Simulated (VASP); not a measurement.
# BaTiO3 (Pm-3m) in VASP: single point with PBE

Aim: the single point of BaTiO3 with PBE.

Everything below comes from runs of VASP 6.6.1. Logs are shortened: lines on timing, memory, paths and dates and some standing lists are left out, and cuts for length are marked.

**1. The cell of the first run**

It takes space group Pm-3m (No. 221, cubic). Conventional cell: a = 4.098 Å, b = 4.098 Å, c = 4.098 Å, α = 90.00°, β = 90.00°, γ = 90.00°. Ba (site symmetry m-3m) has 12 O at 2.90 Å and 8 Ti at 3.55 Å within 3.8 Å. Within 2.7 Å of Ti (site symmetry m-3m) lie 6 O at 2.05 Å. Within 2.7 Å of O (site symmetry 4/mmm) lie 2 Ti at 2.05 Å.

**2. Single point, PBE (13.76 Å³/atom)**

Input file INCAR:

```
SYSTEM = BaTiO3
PREC     = Accurate       ! precision mode
ENCUT    = 600            ! plane-wave cutoff, eV
EDIFF    = 1E-6           ! SCF threshold, eV
ISMEAR   = 0              ! smearing method
SIGMA    = 0.01           ! smearing width, eV
LREAL    = .FALSE.        ! projectors in reciprocal space
LASPH    = .TRUE.         ! aspherical terms in the spheres
NELM     = 120            ! most SCF steps
ALGO     = Normal         ! electronic algorithm
ISIF     = 2              ! what is computed and relaxed
LWAVE    = .FALSE.        ! write WAVECAR
LCHARG   = .TRUE.         ! write CHGCAR
GGA      = PE             ! functional
LELF     = .TRUE.         ! ELF
LVHAR    = .TRUE.       
NBANDS   = 28             ! bands
GGA_COMPAT= .FALSE.
```

Input file KPOINTS:

```
Automatic mesh
0
G
  6 6 6
  0 0 0
```

Input file POSCAR:

```
BaTiO3
1.0
    4.0980795196      0.0000000000      0.0000000000
    0.0000000000      4.0980795196      0.0000000000
    0.0000000000      0.0000000000      4.0980795196
Ba Ti O
1 1 3
Direct
    0.5000000000      0.5000000000      0.5000000000
    0.0000000000      0.0000000000      0.0000000000
    0.5000000000      0.0000000000      0.0000000000
    0.0000000000      0.5000000000      0.0000000000
    0.0000000000      0.0000000000      0.5000000000
```

Potentials or basis: VASP PAW PBE potentials, release 64 (Ba_sv, Ti_sv, O).

The run is started by

```bash
$ cat potpaw_PBE.64/Ba_sv/POTCAR potpaw_PBE.64/Ti_sv/POTCAR potpaw_PBE.64/O/POTCAR > POTCAR
$ mpirun -np 1 vasp_std > vasp.out
```

OUTCAR:

```text
SYSTEM = BaTiO3
   PREC = Accurate
   ENCUT = 600
   EDIFF = 1E-6
   ISMEAR = 0
   LREAL = .FALSE.
   LASPH = .TRUE.
   NELM = 120
   ISIF = 2
   GGA = PE

 ion  position               nearest neighbor table
   1  0.500  0.500  0.500-   3 2.90   4 2.90   5 2.90   3 2.90   4 2.90   3 2.90   5 2.90   3 2.90
                             4 2.90   5 2.90   4 2.90   5 2.90   2 3.55   2 3.55   2 3.55   2 3.55
   2  0.000  0.000  0.000-   3 2.05   4 2.05   5 2.05   5 2.05   4 2.05   3 2.05   1 3.55   1 3.55
                             1 3.55   1 3.55   1 3.55   1 3.55   1 3.55   1 3.55
   3  0.500  0.000  0.000-   2 2.05   2 2.05   1 2.90   1 2.90   1 2.90   1 2.90
   4  0.000  0.500  0.000-   2 2.05   2 2.05   1 2.90   1 2.90   1 2.90   1 2.90
   5  0.000  0.000  0.500-   2 2.05   2 2.05   1 2.90   1 2.90   1 2.90   1 2.90

  LATTYP: Found a simple cubic cell.
 ALAT       =     4.0980795196

  Lattice vectors:

 A1 = (   4.0980795196,   0.0000000000,   0.0000000000)
 A2 = (   0.0000000000,   4.0980795196,   0.0000000000)
 A3 = (   0.0000000000,   0.0000000000,   4.0980795196)

Analysis of symmetry for initial positions (statically):
=====================================================================
 Subroutine PRICEL returns:
 Original cell was already a primitive cell.

 Routine SETGRP: Setting up the symmetry group for a
 simple cubic supercell.

 Subroutine GETGRP returns: Found 48 space group operations
 (whereof 48 operations were pure point group operations)
 out of a pool of 48 trial point group operations.

The static configuration has the point symmetry O_h .

Analysis of symmetry for dynamics (positions and initial velocities):
=====================================================================
 Subroutine PRICEL returns:
 Original cell was already a primitive cell.

 Routine SETGRP: Setting up the symmetry group for a
 simple cubic supercell.

 Subroutine GETGRP returns: Found 48 space group operations
 (whereof 48 operations were pure point group operations)
 out of a pool of 48 trial point group operations.

The dynamic configuration has the point symmetry O_h .

 Subroutine INISYM returns: Found 48 space group operations
 (whereof 48 operations are pure point group operations),
 and found     1 'primitive' translations

----------------------------------------------------------------------------------------

                                     Primitive cell

  volume of cell :      68.8242

  direct lattice vectors                    reciprocal lattice vectors
     4.098079520  0.000000000  0.000000000     0.244016739  0.000000000  0.000000000
     0.000000000  4.098079520  0.000000000     0.000000000  0.244016739  0.000000000
     0.000000000  0.000000000  4.098079520     0.000000000  0.000000000  0.244016739

  length of vectors
     4.098079520  4.098079520  4.098079520     0.244016739  0.244016739  0.244016739

  position of ions in fractional coordinates (direct lattice)
     0.500000000  0.500000000  0.500000000
     0.000000000  0.000000000  0.000000000
     0.500000000  0.000000000  0.000000000
     0.000000000  0.500000000  0.000000000
     0.000000000  0.000000000  0.500000000

  ion indices of the primitive-cell ions
   primitive index   ion index
                 1           1
                 2           2
                 3           3
                 4           4
                 5           5

----------------------------------------------------------------------------------------

 KPOINTS: Automatic mesh

Automatic generation of k-mesh.
 Grid dimensions read from file:
 generate k-points for:    6    6    6

 Generating k-lattice:

  Cartesian coordinates                     Fractional coordinates (reciprocal lattice)
     0.040669456  0.000000000  0.000000000     0.166666667  0.000000000  0.000000000
     0.000000000  0.040669456  0.000000000     0.000000000  0.166666667  0.000000000
     0.000000000  0.000000000  0.040669456     0.000000000  0.000000000  0.166666667

  Length of vectors
     0.040669456  0.040669456  0.040669456

  Shift w.r.t. Gamma in fractional coordinates (k-lattice)
     0.000000000  0.000000000  0.000000000

 Subroutine IBZKPT returns following result:
 ===========================================

 Found     20 irreducible k-points:

 Following reciprocal coordinates:
            Coordinates               Weight
  0.000000  0.000000  0.000000      1.000000
  0.166667  0.000000  0.000000      6.000000
  0.333333  0.000000  0.000000      6.000000
  0.500000  0.000000  0.000000      3.000000
  0.166667  0.166667  0.000000     12.000000
  0.333333  0.166667  0.000000     24.000000
[... 12 lines left out ...]
  0.500000  0.500000  0.333333      6.000000
  0.500000  0.500000  0.500000      1.000000
   k-points           NKPTS =     20   k-points in BZ     NKDIM =     20   number of bands    NBANDS=     28
   number of dos      NEDOS =    301   number of ions     NIONS =      5
   total plane-waves  NPLWV =  46656
   dimension x,y,z NGX =    36 NGY =   36 NGZ =   36
   dimension x,y,z NGXF=    72 NGYF=   72 NGZF=   72
   ions per type =               1   1   3
   NGX,Y,Z   is equivalent  to a cutoff of  14.60, 14.60, 14.60 a.u.
   NGXF,Y,Z  is equivalent  to a cutoff of  29.21, 29.21, 29.21 a.u.
 SYSTEM =  BaTiO3
   PREC   = accura    normal or accurate (medium, high low for compatibility)
   ISTART =      0    job   : 0-new  1-cont  2-samecut
   ICHARG =      2    charge: 1-file 2-atom 10-const
   ISPIN  =      1    spin polarized calculation?
   LNONCOLLINEAR =      F non collinear calculations
   LSORBIT =      F    spin-orbit coupling
   LASPH  =      T    aspherical Exc in radial PAW
   ENCUT  =  600.0 eV  44.10 Ry    6.64 a.u.   8.18  8.18  8.18*2*pi/ulx,y,z
   NELM   =    120;   NELMIN=  2; NELMDL= -5     # of ELM steps
   EDIFF  = 0.1E-05   stopping-criterion for ELM
   LREAL  =      F    real-space projection
   EDIFFG = 0.1E-04   stopping-criterion for IOM
   NSW    =      0    number of steps for IOM
   IBRION =     -1    ionic relax: 0-MD 1-quasi-New 2-CG
   NFREE  =      0    steps in history (QN), initial steepest desc. (CG)
   ISIF   =      2    stress and relaxation
   ISYM   =      2    0-nonsym 1-usesym 2-fastsym
   POTIM  = 0.5000    time-step for ionic-motion
   TEBEG  =    0.0;   TEEND  =   0.0 temperature during run
   PSTRESS=    0.0 pullay stress
   NELECT =      40.0000    total number of electrons
   NUPDOWN=      -1.0000    fix difference up-down
   EMIN   =  10.00;   EMAX   =-10.00  energy-range for DOS
   EFERMI =   0.00;   METHOD = LEGACY
   ISMEAR =     0;   SIGMA  =   0.01  broadening in eV -4-tet -1-fermi 0-gaus
   EFERMI_NEDOS =   21; number of points for ismear=-14 and -15
   IALGO  =     38    algorithm
   IMIX   =      4    mixing-type and parameters
     AMIX     =   0.40;   BMIX     =  1.00
     AMIX_MAG =   1.60;   BMIX_MAG =  1.00
  volume/ion in A,a.u.               =      13.76        92.89
  Fermi-wavevector in a.u.,A,eV,Ry     =   1.366201  2.581745 25.395327  1.866504
  Thomas-Fermi vector in A             =   2.492362
   LORBIT       =      0    0 simple, 1 ext, 2 COOP (PROOUT), +10 PAW based schemes
   GGA     = PE    functional components
   LHFCALC =     F    Hartree Fock is set to
   AEXX    =    0.0000 exact exchange contribution
   IVDW    =     0    specifies the selected vdW correction
   LEPSILON=     F    determine dielectric tensor
   LRPA    =     F    only Hartree local field effects (RPA)
 non-spin polarized calculation
 Gauss-broadening in eV      SIGMA  =   0.01
  energy-cutoff  :      600.00
  volume of cell :       68.82
 maximum number of plane-waves:      2320
 NGX is ok and might be reduce to    36

 number of electron      39.9999989 magnetization

 Free energy of the ion-electron system (eV)
  ---------------------------------------------------
  ext. energy  EPLUGINS =         0.00000000
  ---------------------------------------------------
  free energy    TOTEN  =       -39.92216621 eV

  energy without entropy =      -39.92216621  energy(sigma->0) =      -39.92216621

 E-fermi :   3.3858     XC(G=0): -10.8906

 val. band max:        3.3030570776   @ k =   0.5000   0.5000   0.5000
 cond. band min:       4.9042949246   @ k =   0.0000   0.0000   0.0000
 fundamental gap:      1.6012378470
 Fermi energy:         3.3857876758

 k-point     1 :       0.0000    0.0000    0.0000
  band No.  band energies     occupation
      1     -53.6253      2.00000
      2     -29.8022      2.00000
      3     -29.8022      2.00000
      4     -29.8022      2.00000
      5     -21.6912      2.00000
      6     -13.4194      2.00000
[... 20 lines left out ...]
     27       8.2753      0.00000
     28       9.9423      0.00000

 k-point     2 :       0.1667    0.0000    0.0000
  band No.  band energies     occupation
      1     -53.6251      2.00000
      2     -29.8113      2.00000
      3     -29.8019      2.00000
      4     -29.8019      2.00000
      5     -21.6713      2.00000
      6     -13.4212      2.00000
[... 20 lines left out ...]
     27       8.7600      0.00000
     28      10.5760      0.00000

 k-point     3 :       0.3333    0.0000    0.0000
  band No.  band energies     occupation
      1     -53.6248      2.00000
      2     -29.8293      2.00000
      3     -29.8012      2.00000
      4     -29.8012      2.00000
      5     -21.6311      2.00000
      6     -13.4860      2.00000
[... 20 lines left out ...]
     27       9.8610      0.00000
     28      11.2742      0.00000

 k-point     4 :       0.5000    0.0000    0.0000
  band No.  band energies     occupation
      1     -53.6246      2.00000
      2     -29.8383      2.00000
      3     -29.8008      2.00000
      4     -29.8008      2.00000
      5     -21.6106      2.00000
      6     -13.5386      2.00000
[... 454 lines left out ...]
     27      10.5910      0.00000
     28      10.6102      0.00000

 k-point    19 :       0.5000    0.5000    0.3333
  band No.  band energies     occupation
      1     -53.6235      2.00000
      2     -29.8351      2.00000
      3     -29.8351      2.00000
      4     -29.8259      2.00000
      5     -21.5193      2.00000
      6     -12.7063      2.00000
[... 20 lines left out ...]
     27      10.3127      0.00000
     28      10.3127      0.00000

 k-point    20 :       0.5000    0.5000    0.5000
  band No.  band energies     occupation
      1     -53.6233      2.00000
      2     -29.8347      2.00000
      3     -29.8347      2.00000
      4     -29.8347      2.00000
      5     -21.5071      2.00000
      6     -12.5900      2.00000
[... 20 lines left out ...]
     27      10.2345      0.00000
     28      10.2345      0.00000

------------------------ aborting loop because EDIFF is reached ----------------------------------------

  FORCE on cell =-STRESS in cart. coord.  units (eV):
  Direction    XX          YY          ZZ          XY          YZ          ZX
  --------------------------------------------------------------------------------------
  -------------------------------------------------------------------------------------
  Total       -3.0541611     -3.0541611     -3.0541611      0.0000000     -0.0000000     -0.0000000
  in kB      -71.0986539    -71.0986539    -71.0986539      0.0000000     -0.0000000     -0.0000000
  external PRESSURE =     -71.0986539 kB  Pullay stress =       0.0000000 kB

 VOLUME and BASIS-vectors are now :
 -----------------------------------------------------------------------------
  energy-cutoff  :      600.00
  volume of cell :       68.82
      direct lattice vectors                 reciprocal lattice vectors
     4.098079520  0.000000000  0.000000000     0.244016739  0.000000000  0.000000000
     0.000000000  4.098079520  0.000000000     0.000000000  0.244016739  0.000000000
     0.000000000  0.000000000  4.098079520     0.000000000  0.000000000  0.244016739

 POSITION                                       TOTAL-FORCE (eV/Angst)
 -----------------------------------------------------------------------------------
      2.04904      2.04904      2.04904         0.000000      0.000000      0.000000
      0.00000      0.00000      0.00000         0.000000      0.000000      0.000000
      2.04904      0.00000      0.00000         0.000000      0.000000      0.000000
      0.00000      2.04904      0.00000         0.000000      0.000000      0.000000
      0.00000      0.00000      2.04904         0.000000      0.000000      0.000000
 -----------------------------------------------------------------------------------
    total drift:                                0.000000      0.000000     -0.000000

  FREE ENERGIE OF THE ION-ELECTRON SYSTEM (eV)
  ---------------------------------------------------
  free  energy   TOTEN  =       -39.9221662130 eV

  energy  without entropy=      -39.9221662130  energy(sigma->0) =      -39.92216621
```

Wall time 95 s (1 thread of Intel Xeon 8481C, shared host); peak memory 0.23 GiB.

What came out:

* Free energy: -39.9222 eV
* Pressure: -7.1 GPa
* Band gap on the k mesh: 1.60 eV (least direct gap 1.80 eV)

Caveat: the cell stands under tension; spin-orbit coupling is left out, which moves the levels of the heavy elements.
